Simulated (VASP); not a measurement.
# CdSe (F-43m) in VASP: further runs

The runs below take CdSe through single point, with PBEsol, LDA, r2SCAN.

All numbers are computed with VASP 6.6.1; they aren't measurements. Logs are shortened: lines on timing, memory, paths and dates and some standing lists are left out, and cuts for length are marked.

## (1) The cell of the first run

Symmetry: F-43m, No. 216, cubic system. The conventional cell has a = 6.136 Å, b = 6.136 Å, c = 6.136 Å, α = 90.00°, β = 90.00°, γ = 90.00°. Within 3.5 Å of Cd (site symmetry -43m) lie 4 Se at 2.66 Å. Se (site symmetry -43m) has 4 Cd at 2.66 Å within 3.5 Å.

## (2) Single point, PBEsol

Input file INCAR:

```
SYSTEM = CdSe
  ALGO = Normal
  EDIFF = 1E-6
  ENCUT = 500
  GGA = PS
  GGA_COMPAT = .False.
  ISIF = 2
  ISMEAR = 0
  LASPH = .True.
  LCHARG = .True.
  LELF = .True.
  LREAL = .False.
  LVHAR = .True.
  LWAVE = .False.
  NBANDS = 16
  NELM = 120
  PREC = Accurate
  SIGMA = 0.01
```

Input file KPOINTS:

```
k-points
0
Gamma
  2 2 2
  0 0 0
```

Input file POSCAR:

```
CdSe
1.0
    0.0000000000      3.0677809647      3.0677809647
    3.0677809647      0.0000000000      3.0677809647
    3.0677809647      3.0677809647      0.0000000000
Cd Se
1 1
Direct
    0.0000000000      0.0000000000      0.0000000000
    0.2500000000      0.2500000000      0.2500000000
```

Potentials or basis: VASP PAW PBE potentials, release 64 (Cd, Se).

Run with:

```bash
$ cat potpaw_PBE.64/Cd/POTCAR potpaw_PBE.64/Se/POTCAR > POTCAR
$ mpirun -np 1 vasp_std > vasp.out
```

OUTCAR:

```text
SYSTEM = CdSe
   EDIFF = 1E-6
   ENCUT = 500
   GGA = PS
   ISIF = 2
   ISMEAR = 0
   LASPH = .True.
   LREAL = .False.
   NELM = 120
   PREC = Accurate

 ion  position               nearest neighbor table
   1  0.000  0.000  0.000-   2 2.66   2 2.66   2 2.66   2 2.66
   2  0.250  0.250  0.250-   1 2.66   1 2.66   1 2.66   1 2.66

  LATTYP: Found a face centered cubic cell.
 ALAT       =     6.1355619294

  Lattice vectors:

 A1 = (   0.0000000000,   3.0677809647,   3.0677809647)
 A2 = (   3.0677809647,   0.0000000000,   3.0677809647)
 A3 = (   3.0677809647,   3.0677809647,   0.0000000000)

Analysis of symmetry for initial positions (statically):
=====================================================================
 Subroutine PRICEL returns:
 Original cell was already a primitive cell.

 Routine SETGRP: Setting up the symmetry group for a
 face centered cubic supercell.

 Subroutine GETGRP returns: Found 24 space group operations
 (whereof 24 operations were pure point group operations)
 out of a pool of 48 trial point group operations.

The static configuration has the point symmetry T_d .

Analysis of symmetry for dynamics (positions and initial velocities):
=====================================================================
 Subroutine PRICEL returns:
 Original cell was already a primitive cell.

 Routine SETGRP: Setting up the symmetry group for a
 face centered cubic supercell.

 Subroutine GETGRP returns: Found 24 space group operations
 (whereof 24 operations were pure point group operations)
 out of a pool of 48 trial point group operations.

The dynamic configuration has the point symmetry T_d .

 Subroutine INISYM returns: Found 24 space group operations
 (whereof 24 operations are pure point group operations),
 and found     1 'primitive' translations

----------------------------------------------------------------------------------------

                                     Primitive cell

  volume of cell :      57.7435

  direct lattice vectors                    reciprocal lattice vectors
     0.000000000  3.067780965  3.067780965    -0.162984257  0.162984257  0.162984257
     3.067780965  0.000000000  3.067780965     0.162984257 -0.162984257  0.162984257
     3.067780965  3.067780965  0.000000000     0.162984257  0.162984257 -0.162984257

  length of vectors
     4.338497447  4.338497447  4.338497447     0.282297013  0.282297013  0.282297013

  position of ions in fractional coordinates (direct lattice)
     0.000000000  0.000000000  0.000000000
     0.250000000  0.250000000  0.250000000

  ion indices of the primitive-cell ions
   primitive index   ion index
                 1           1
                 2           2

----------------------------------------------------------------------------------------

 KPOINTS: k-points

Automatic generation of k-mesh.
 Grid dimensions read from file:
 generate k-points for:    2    2    2

 Generating k-lattice:

  Cartesian coordinates                     Fractional coordinates (reciprocal lattice)
    -0.081492128  0.081492128  0.081492128     0.500000000  0.000000000  0.000000000
     0.081492128 -0.081492128  0.081492128     0.000000000  0.500000000  0.000000000
     0.081492128  0.081492128 -0.081492128     0.000000000  0.000000000  0.500000000

  Length of vectors
     0.141148507  0.141148507  0.141148507

  Shift w.r.t. Gamma in fractional coordinates (k-lattice)
     0.000000000  0.000000000  0.000000000

 Subroutine IBZKPT returns following result:
 ===========================================

 Found      3 irreducible k-points:

 Following reciprocal coordinates:
            Coordinates               Weight
  0.000000  0.000000  0.000000      1.000000
  0.500000  0.000000  0.000000      4.000000
  0.500000  0.500000  0.000000      3.000000
   k-points           NKPTS =      3   k-points in BZ     NKDIM =      3   number of bands    NBANDS=     16
   number of dos      NEDOS =    301   number of ions     NIONS =      2
   total plane-waves  NPLWV =  32768
   dimension x,y,z NGX =    32 NGY =   32 NGZ =   32
   dimension x,y,z NGXF=    64 NGYF=   64 NGZF=   64
   ions per type =               1   1
   NGX,Y,Z   is equivalent  to a cutoff of  12.26, 12.26, 12.26 a.u.
   NGXF,Y,Z  is equivalent  to a cutoff of  24.52, 24.52, 24.52 a.u.
 SYSTEM =  CdSe
   PREC   = accura    normal or accurate (medium, high low for compatibility)
   ISTART =      0    job   : 0-new  1-cont  2-samecut
   ICHARG =      2    charge: 1-file 2-atom 10-const
   ISPIN  =      1    spin polarized calculation?
   LNONCOLLINEAR =      F non collinear calculations
   LSORBIT =      F    spin-orbit coupling
   LASPH  =      T    aspherical Exc in radial PAW
   ENCUT  =  500.0 eV  36.75 Ry    6.06 a.u.   7.91  7.91  7.91*2*pi/ulx,y,z
   NELM   =    120;   NELMIN=  2; NELMDL= -5     # of ELM steps
   EDIFF  = 0.1E-05   stopping-criterion for ELM
   LREAL  =      F    real-space projection
   EDIFFG = 0.1E-04   stopping-criterion for IOM
   NSW    =      0    number of steps for IOM
   IBRION =     -1    ionic relax: 0-MD 1-quasi-New 2-CG
   NFREE  =      0    steps in history (QN), initial steepest desc. (CG)
   ISIF   =      2    stress and relaxation
   ISYM   =      2    0-nonsym 1-usesym 2-fastsym
   POTIM  = 0.5000    time-step for ionic-motion
   TEBEG  =    0.0;   TEEND  =   0.0 temperature during run
   PSTRESS=    0.0 pullay stress
   NELECT =      18.0000    total number of electrons
   NUPDOWN=      -1.0000    fix difference up-down
   EMIN   =  10.00;   EMAX   =-10.00  energy-range for DOS
   EFERMI =   0.00;   METHOD = LEGACY
   ISMEAR =     0;   SIGMA  =   0.01  broadening in eV -4-tet -1-fermi 0-gaus
   EFERMI_NEDOS =   21; number of points for ismear=-14 and -15
   IALGO  =     38    algorithm
   IMIX   =      4    mixing-type and parameters
     AMIX     =   0.40;   BMIX     =  1.00
     AMIX_MAG =   1.60;   BMIX_MAG =  1.00
  volume/ion in A,a.u.               =      28.87       194.84
  Fermi-wavevector in a.u.,A,eV,Ry     =   1.110021  2.097636 16.764382  1.232147
  Thomas-Fermi vector in A             =   2.246568
   LORBIT       =      0    0 simple, 1 ext, 2 COOP (PROOUT), +10 PAW based schemes
   GGA     = PS    functional components
   LHFCALC =     F    Hartree Fock is set to
   AEXX    =    0.0000 exact exchange contribution
   IVDW    =     0    specifies the selected vdW correction
   LEPSILON=     F    determine dielectric tensor
   LRPA    =     F    only Hartree local field effects (RPA)
 non-spin polarized calculation
 Gauss-broadening in eV      SIGMA  =   0.01
  energy-cutoff  :      500.00
  volume of cell :       57.74
 maximum number of plane-waves:      1476
 NGX is ok and might be reduce to    32
   NGX = 15   NGY = 15   NGZ = 15

 number of electron      18.0000008 magnetization

 Free energy of the ion-electron system (eV)
  ---------------------------------------------------
  ext. energy  EPLUGINS =         0.00000000
  ---------------------------------------------------
  free energy    TOTEN  =        -5.02392820 eV

  energy without entropy =       -5.02392820  energy(sigma->0) =       -5.02392820

 E-fermi :   1.0558     XC(G=0):  -8.8188

 val. band max:        0.9526843740   @ k =   0.0000   0.0000   0.0000
 cond. band min:       1.2046505077   @ k =   0.0000   0.0000   0.0000
 fundamental gap:      0.2519661336
 Fermi energy:         1.0557676815

 k-point     1 :       0.0000    0.0000    0.0000
  band No.  band energies     occupation
      1     -11.4562      2.00000
      2      -7.2550      2.00000
      3      -7.2550      2.00000
      4      -7.2550      2.00000
      5      -6.9365      2.00000
      6      -6.9365      2.00000
[... 8 lines left out ...]
     15      11.7546      0.00000
     16      11.7546      0.00000

 k-point     2 :       0.5000    0.0000    0.0000
  band No.  band energies     occupation
      1     -11.0879      2.00000
      2      -7.1729      2.00000
      3      -7.1729      2.00000
      4      -6.9131      2.00000
      5      -6.9131      2.00000
      6      -6.6264      2.00000
[... 8 lines left out ...]
     15      12.7545      0.00000
     16      12.7545      0.00000

 k-point     3 :       0.5000    0.5000    0.0000
  band No.  band energies     occupation
      1     -10.9728      2.00000
      2      -7.0924      2.00000
      3      -7.0227      2.00000
      4      -7.0227      2.00000
      5      -6.8826      2.00000
      6      -6.5546      2.00000
[... 8 lines left out ...]
     15      13.1250      0.00000
     16      13.8931      0.00000

------------------------ aborting loop because EDIFF is reached ----------------------------------------

  FORCE on cell =-STRESS in cart. coord.  units (eV):
  Direction    XX          YY          ZZ          XY          YZ          ZX
  --------------------------------------------------------------------------------------
  -------------------------------------------------------------------------------------
  Total        0.9439748      0.9439748      0.9439748     -0.0000000     -0.0000000     -0.0000000
  in kB       26.1919571     26.1919571     26.1919571     -0.0000000     -0.0000000     -0.0000000
  external PRESSURE =      26.1919571 kB  Pullay stress =       0.0000000 kB

 VOLUME and BASIS-vectors are now :
 -----------------------------------------------------------------------------
  energy-cutoff  :      500.00
  volume of cell :       57.74
      direct lattice vectors                 reciprocal lattice vectors
     0.000000000  3.067780965  3.067780965    -0.162984257  0.162984257  0.162984257
     3.067780965  0.000000000  3.067780965     0.162984257 -0.162984257  0.162984257
     3.067780965  3.067780965  0.000000000     0.162984257  0.162984257 -0.162984257

 POSITION                                       TOTAL-FORCE (eV/Angst)
 -----------------------------------------------------------------------------------
      0.00000      0.00000      0.00000         0.000000      0.000000      0.000000
      1.53389      1.53389      1.53389        -0.000000     -0.000000     -0.000000
 -----------------------------------------------------------------------------------
    total drift:                                0.000000      0.000000      0.000000

  FREE ENERGIE OF THE ION-ELECTRON SYSTEM (eV)
  ---------------------------------------------------
  free  energy   TOTEN  =        -5.0239282042 eV

  energy  without entropy=       -5.0239282042  energy(sigma->0) =       -5.02392820
```

Wall time 12 s (1 thread of Intel Xeon 8259CL, shared host); peak memory 0.17 GiB.

Results:

```
Free energy            : -5.0239 eV
Pressure               : 2.6 GPa
Band gap on the k mesh : 0.25 eV, direct
```

Caveat: the k points lie up to 0.89 Å⁻¹ apart; the PAW data sets were made with another functional, which shifts forces and pressure a little.

(Part 1 of 2 ends here.)
